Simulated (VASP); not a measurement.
# Ca (Im-3m) in VASP: single point with LDA

Aim: the single point of Ca with LDA.

All numbers are computed with VASP 6.6.1; they aren't measurements. Logs are shortened: lines on timing, memory, paths and dates and some standing lists are left out, and cuts for length are marked.

## 1. The cell of the first run

The structure is cubic, space group Im-3m (No. 229). Conventional cell: a = 4.187 Å, b = 4.187 Å, c = 4.187 Å, α = 90.00°, β = 90.00°, γ = 90.00°. Within 4.8 Å of Ca (site symmetry m-3m) lie 14 Ca at 3.63 to 4.19 Å.

This isn't the form of Ca at room conditions, which is fcc.

## 2. Single point, LDA

Contents of INCAR:

```
SYSTEM = Ca
PREC = Accurate
ENCUT = 500
EDIFF = 1E-6
ISMEAR = 0
SIGMA = 0.1
LREAL = .False.
LASPH = .True.
NELM = 120
ALGO = Normal
ISIF = 2
LWAVE = .False.
LCHARG = .True.
LELF = .True.
LVHAR = .True.
NBANDS = 11
GGA_COMPAT = .False.
```

Contents of KPOINTS:

```
Automatic mesh
0
Gamma
  16 16 16
  0 0 0
```

Contents of POSCAR:

```
Ca
1.0
    2.0934682446      2.0934682446      2.0934682446
   -2.0934682446      2.0934682446      2.0934682446
   -2.0934682446     -2.0934682446      2.0934682446
Ca
1
Direct
    0.0000000000      0.0000000000      0.0000000000
```

Potentials or basis: VASP PAW LDA potentials, release 64 (Ca_sv).

The run is started by

```
$ cat potpaw_LDA.64/Ca_sv/POTCAR > POTCAR
$ mpirun -np 1 vasp_std > vasp.out
```

OUTCAR:

```text
SYSTEM = Ca
   PREC = Accurate
   ENCUT = 500
   EDIFF = 1E-6
   ISMEAR = 0
   LREAL = .False.
   LASPH = .True.
   NELM = 120
   ISIF = 2

 ion  position               nearest neighbor table
   1  0.000  0.000  0.000-

  LATTYP: Found a body centered cubic cell.
 ALAT       =     4.1869364892

  Lattice vectors:

 A1 = (   2.0934682446,  -2.0934682446,  -2.0934682446)
 A2 = (   2.0934682446,   2.0934682446,   2.0934682446)
 A3 = (  -2.0934682446,  -2.0934682446,   2.0934682446)

Analysis of symmetry for initial positions (statically):
=====================================================================
 Subroutine PRICEL returns:
 Original cell was already a primitive cell.

 Routine SETGRP: Setting up the symmetry group for a
 body centered cubic supercell.

 Subroutine GETGRP returns: Found 48 space group operations
 (whereof 48 operations were pure point group operations)
 out of a pool of 48 trial point group operations.

The static configuration has the point symmetry O_h .

Analysis of symmetry for dynamics (positions and initial velocities):
=====================================================================
 Subroutine PRICEL returns:
 Original cell was already a primitive cell.

 Routine SETGRP: Setting up the symmetry group for a
 body centered cubic supercell.

 Subroutine GETGRP returns: Found 48 space group operations
 (whereof 48 operations were pure point group operations)
 out of a pool of 48 trial point group operations.

The dynamic configuration has the point symmetry O_h .

 Subroutine INISYM returns: Found 48 space group operations
 (whereof 48 operations are pure point group operations),
 and found     1 'primitive' translations

----------------------------------------------------------------------------------------

                                     Primitive cell

  volume of cell :      36.6994

  direct lattice vectors                    reciprocal lattice vectors
     2.093468245  2.093468245  2.093468245     0.238838111  0.000000000  0.238838111
    -2.093468245  2.093468245  2.093468245    -0.238838111  0.238838111  0.000000000
    -2.093468245 -2.093468245  2.093468245     0.000000000 -0.238838111  0.238838111

  length of vectors
     3.625993364  3.625993364  3.625993364     0.337768095  0.337768095  0.337768095

  position of ions in fractional coordinates (direct lattice)
     0.000000000  0.000000000  0.000000000

  ion indices of the primitive-cell ions
   primitive index   ion index
                 1           1

----------------------------------------------------------------------------------------

 KPOINTS: Automatic mesh

Automatic generation of k-mesh.
 Grid dimensions read from file:
 generate k-points for:   16   16   16

 Generating k-lattice:

  Cartesian coordinates                     Fractional coordinates (reciprocal lattice)
     0.014927382  0.000000000  0.014927382     0.062500000  0.000000000  0.000000000
    -0.014927382  0.014927382  0.000000000     0.000000000  0.062500000  0.000000000
     0.000000000 -0.014927382  0.014927382     0.000000000  0.000000000  0.062500000

  Length of vectors
     0.021110506  0.021110506  0.021110506

  Shift w.r.t. Gamma in fractional coordinates (k-lattice)
     0.000000000  0.000000000  0.000000000

 Subroutine IBZKPT returns following result:
 ===========================================

 Found    145 irreducible k-points:

 Following reciprocal coordinates:
            Coordinates               Weight
  0.000000  0.000000  0.000000      1.000000
  0.062500  0.000000  0.000000     12.000000
  0.125000  0.000000  0.000000     12.000000
  0.187500  0.000000  0.000000     12.000000
  0.250000  0.000000  0.000000     12.000000
  0.312500  0.000000  0.000000     12.000000
[... 16 lines left out ...]
  0.375000  0.187500  0.000000     24.000000
  0.437500  0.187500  0.000000     48.000000
 [... further k-points ...]
   k-points           NKPTS =    145   k-points in BZ     NKDIM =    145   number of bands    NBANDS=     11
   number of dos      NEDOS =    301   number of ions     NIONS =      1
   total plane-waves  NPLWV =  21952
   dimension x,y,z NGX =    28 NGY =   28 NGZ =   28
   dimension x,y,z NGXF=    56 NGYF=   56 NGZF=   56
   ions per type =               1
   NGX,Y,Z   is equivalent  to a cutoff of  12.84, 12.84, 12.84 a.u.
   NGXF,Y,Z  is equivalent  to a cutoff of  25.68, 25.68, 25.68 a.u.
 SYSTEM =  Ca
   PREC   = accura    normal or accurate (medium, high low for compatibility)
   ISTART =      0    job   : 0-new  1-cont  2-samecut
   ICHARG =      2    charge: 1-file 2-atom 10-const
   ISPIN  =      1    spin polarized calculation?
   LNONCOLLINEAR =      F non collinear calculations
   LSORBIT =      F    spin-orbit coupling
   LASPH  =      T    aspherical Exc in radial PAW
   ENCUT  =  500.0 eV  36.75 Ry    6.06 a.u.   6.61  6.61  6.61*2*pi/ulx,y,z
   NELM   =    120;   NELMIN=  2; NELMDL= -5     # of ELM steps
   EDIFF  = 0.1E-05   stopping-criterion for ELM
   LREAL  =      F    real-space projection
   EDIFFG = 0.1E-04   stopping-criterion for IOM
   NSW    =      0    number of steps for IOM
   IBRION =     -1    ionic relax: 0-MD 1-quasi-New 2-CG
   NFREE  =      0    steps in history (QN), initial steepest desc. (CG)
   ISIF   =      2    stress and relaxation
   ISYM   =      2    0-nonsym 1-usesym 2-fastsym
   POTIM  = 0.5000    time-step for ionic-motion
   TEBEG  =    0.0;   TEEND  =   0.0 temperature during run
   PSTRESS=    0.0 pullay stress
   NELECT =      10.0000    total number of electrons
   NUPDOWN=      -1.0000    fix difference up-down
   EMIN   =  10.00;   EMAX   =-10.00  energy-range for DOS
   EFERMI =   0.00;   METHOD = LEGACY
   ISMEAR =     0;   SIGMA  =   0.10  broadening in eV -4-tet -1-fermi 0-gaus
   EFERMI_NEDOS =   21; number of points for ismear=-14 and -15
   IALGO  =     38    algorithm
   IMIX   =      4    mixing-type and parameters
     AMIX     =   0.40;   BMIX     =  1.00
     AMIX_MAG =   1.60;   BMIX_MAG =  1.00
  volume/ion in A,a.u.               =      36.70       247.66
  Fermi-wavevector in a.u.,A,eV,Ry     =   1.061341  2.005645 15.326224  1.126446
  Thomas-Fermi vector in A             =   2.196754
   LORBIT       =      0    0 simple, 1 ext, 2 COOP (PROOUT), +10 PAW based schemes
   GGA     = CA    functional components
   LHFCALC =     F    Hartree Fock is set to
   AEXX    =    0.0000 exact exchange contribution
   IVDW    =     0    specifies the selected vdW correction
   LEPSILON=     F    determine dielectric tensor
   LRPA    =     F    only Hartree local field effects (RPA)
 non-spin polarized calculation
 Gauss-broadening in eV      SIGMA  =   0.10
  energy-cutoff  :      500.00
  volume of cell :       36.70
 maximum number of plane-waves:       959
   NGX = 13   NGY = 13   NGZ = 13

 number of electron      10.0000001 magnetization

 Free energy of the ion-electron system (eV)
  ---------------------------------------------------
  ext. energy  EPLUGINS =         0.00000000
  ---------------------------------------------------
  free energy    TOTEN  =        -2.19705386 eV

  energy without entropy =       -2.19166666  energy(sigma->0) =       -2.19436026

 E-fermi :   2.4196     XC(G=0):  -8.4242

 val. band max:        2.4002231018   @ k =   0.5000   0.3125   0.3125
 cond. band min:       2.4299266013   @ k =  -0.4375   0.3125   0.1875
 fundamental gap:      0.0297034995
 Fermi energy:         2.4195987945

 k-point     1 :       0.0000    0.0000    0.0000
  band No.  band energies     occupation
      1     -38.8561      2.00000
      2     -20.0363      2.00000
      3     -20.0363      2.00000
      4     -20.0363      2.00000
      5      -1.8946      2.00000
      6       4.7771      0.00000
      7       4.7771      0.00000
      8       4.7771      0.00000
      9       6.0147      0.00000
     10       6.0147      0.00000
     11      13.4176      0.00000

 k-point     2 :       0.0625    0.0000    0.0000
  band No.  band energies     occupation
      1     -38.8549      2.00000
      2     -20.0458      2.00000
      3     -20.0393      2.00000
      4     -20.0363      2.00000
      5      -1.8142      2.00000
      6       4.7253      0.00000
      7       4.7491      0.00000
      8       4.8408      0.00000
      9       5.9488      0.00000
     10       6.0158      0.00000
     11      13.3955      0.00000

 k-point     3 :       0.1250    0.0000    0.0000
  band No.  band energies     occupation
      1     -38.8516      2.00000
      2     -20.0726      2.00000
      3     -20.0479      2.00000
      4     -20.0364      2.00000
      5      -1.5770      2.00000
      6       4.5838      0.00000
      7       4.6301      0.00000
      8       5.0291      0.00000
      9       5.8217      0.00000
     10       6.0231      0.00000
     11      13.1259      0.00000

 k-point     4 :       0.1875    0.0000    0.0000
  band No.  band energies     occupation
      1     -38.8467      2.00000
      2     -20.1125      2.00000
      3     -20.0608      2.00000
      4     -20.0365      2.00000
      5      -1.1952      2.00000
      6       4.3641      0.00000
      7       4.3860      0.00000
      8       5.3330      0.00000
      9       5.7628      0.00000
     10       6.0457      0.00000
     11      12.3664      0.00000
[... 239 lines left out ...]
 k-point    22 :      -0.4375    0.1250    0.0000
  band No.  band energies     occupation
      1     -38.8247      2.00000
      2     -20.2656      2.00000
      3     -20.1263      2.00000
      4     -20.0495      2.00000
      5       1.6050      2.00000
      6       2.5778      0.02527
      7       3.5993      0.00000
      8       5.8619      0.00000
      9       6.3682      0.00000
     10       7.4044      0.00000
     11       8.3721      0.00000

 k-point    23 :       0.3750    0.1875    0.0000
  band No.  band energies     occupation
      1     -38.8338      2.00000
      2     -20.2003      2.00000
      3     -20.0934      2.00000
      4     -20.0532      2.00000
      5       0.0530      2.00000
      6       3.5740      0.00000
      7       3.8831      0.00000
      8       5.6852      0.00000
      9       6.2744      0.00000
     10       6.3529      0.00000
     11      10.3933      0.00000

 k-point    24 :       0.4375    0.1875    0.0000
  band No.  band energies     occupation
      1     -38.8292      2.00000
      2     -20.2248      2.00000
      3     -20.1135      2.00000
      4     -20.0563      2.00000
      5       0.6540      2.00000
      6       3.2561      0.00000
      7       3.7020      0.00000
      8       5.7715      0.00000
      9       6.2998      0.00000
     10       6.8096      0.00000
     11       9.4540      0.00000

 [... further k-points ...]

------------------------ aborting loop because EDIFF is reached ----------------------------------------

  FORCE on cell =-STRESS in cart. coord.  units (eV):
  Direction    XX          YY          ZZ          XY          YZ          ZX
  --------------------------------------------------------------------------------------
  -------------------------------------------------------------------------------------
  Total        0.0906949      0.0906949      0.0906949      0.0000000     -0.0000000      0.0000000
  in kB        3.9594461      3.9594461      3.9594461      0.0000000     -0.0000000      0.0000000
  external PRESSURE =       3.9594461 kB  Pullay stress =       0.0000000 kB

 VOLUME and BASIS-vectors are now :
 -----------------------------------------------------------------------------
  energy-cutoff  :      500.00
  volume of cell :       36.70
      direct lattice vectors                 reciprocal lattice vectors
     2.093468245  2.093468245  2.093468245     0.238838111  0.000000000  0.238838111
    -2.093468245  2.093468245  2.093468245    -0.238838111  0.238838111  0.000000000
    -2.093468245 -2.093468245  2.093468245     0.000000000 -0.238838111  0.238838111

 POSITION                                       TOTAL-FORCE (eV/Angst)
 -----------------------------------------------------------------------------------
      0.00000      0.00000      0.00000         0.000000      0.000000     -0.000000
 -----------------------------------------------------------------------------------
    total drift:                               -0.000000      0.000000     -0.000000

  FREE ENERGIE OF THE ION-ELECTRON SYSTEM (eV)
  ---------------------------------------------------
  free  energy   TOTEN  =        -2.1970538598 eV

  energy  without entropy=       -2.1916666580  energy(sigma->0) =       -2.19436026
```

It took 42 s on 1 thread of Intel Xeon 8481C, shared host; peak memory 0.18 GiB.

Results:

```yaml
Free_energy: -2.1971 eV
Pressure: 0.4 GPa
Band_gap_on_the_k_mesh: zero (bands 5 and 6 overlap by 0.51 eV)
```

The gap in the log of VASP goes by the Fermi energy; the results here count the filled bands.